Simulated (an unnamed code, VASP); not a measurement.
**Li2MoN2: VASP beside the unnamed code**

```
Li Mo N
1.0
    -1.39364    1.39364    5.11009
     1.39364   -1.39364    5.11009
     1.39364    1.39364   -5.11009
Li Mo N
2 1 2
Direct
  0.25000 0.75000 0.50000
  0.75000 0.25000 0.50000
  0.00000 0.00000 0.00000
  0.61538 0.61538 0.00000
  0.38462 0.38462 0.00000
```

Alike in both runs: functional PBE; k mesh 8 × 8 × 8; occupations gaussian, width 0.1 eV; no spin polarisation.

The unnamed code relaxed the structure, and its values are those at the end. VASP's run is a single point on that final structure, the one shown.

```csv
,VASP,unnamed code
version,VASP 6.6.1,unnamed code
potentials or method,"VASP PAW PBE potentials, release 64 (Li_sv, Mo_sv, N)","scalar-relativistic, plane waves, PAW"
plane-wave cutoff (eV),520,420
valence electrons in the cell,30,30
```

```tsv
	VASP	unnamed code	unnamed code less VASP
gap on the k mesh at the Fermi level (eV)	none	none	-
rms of the force components (eV/Å)	0.009	0.000	-0.0090
```

A gap of «none» marks a metal or a gap that the smearing closes. The functional is the same, so the differences come from potentials, cutoffs and numerics.

The k mesh is coarse, so the values compare programs but aren't converged. Noted on VASP's run: the cutoff is under 1.25 times that of the potentials, so the pressure is a little rough.

How long it took:

|  | VASP | unnamed code |
| --- | --- | --- |
| wall time | not given | 32 s |
| run on | 1 core | 1 thread |
| processor | AMD EPYC 9R45 (Zen 5) | Arm Neoverse V2 |
| launch command | `mpirun -np 1 vasp_std > vasp.out` | `dft run input.yaml --threads 1 --pin off --max-ram 2560MiB --backend cpu --events-out ev --progress --plain --runs-dir out` |

Each time is that of a single run on a host shared with other jobs, which can slow it. The unnamed code's time covers its whole relaxation, of 11 steps. The unnamed code was a development build. These times show the scale of the cost.
